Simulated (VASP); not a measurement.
TePb2S:

```
Te Pb S
1.0
     2.22198    1.28286    7.25989
    -2.22198    1.28286    7.25989
     0.00000   -2.56572    7.25989
Te Pb S
1 2 1
Direct
  0.50000 0.50000 0.50000
  0.74171 0.74171 0.74171
  0.25829 0.25829 0.25829
  0.00000 0.00000 0.00000
```

Base run:

```yaml
Program: VASP 6.6.1
Functional: LDA
Potentials_or_basis: VASP PAW LDA potentials, release 64 (Te, Pb_d, S)
Cutoff: 500 eV
k_mesh: 4 × 4 × 4
Occupations: gaussian, width 0.01 eV
Spin: no spin polarisation
```

Its results: band gap on the k mesh 0.52 eV (least direct gap 0.55 eV); pressure -3.9 GPa; largest force 0.023 eV/Å.

Task: The run is repeated on the same cell with these changes: k mesh from 4 × 4 × 4 to 2 × 2 × 2. What comes out?

Result: Band gap on the k mesh 0.45 eV (least direct gap 0.46 eV); pressure -1.6 GPa; largest force 0.121 eV/Å.

Caveats: some runs use coarse meshes; spin-orbit coupling is left out, which moves the levels of the heavy elements; the cell stands under tension (at least some runs).

A k mesh can miss the band edges.

Of two timed runs behind this (LDA single point; inputs of 4 atoms), the shorter took 36 s of wall time and the longer 1.8 min, on one MPI rank of Intel Xeon 8481C. Launch command: `mpirun -np 1 vasp_std > vasp.out`. The hosts were shared with other jobs.
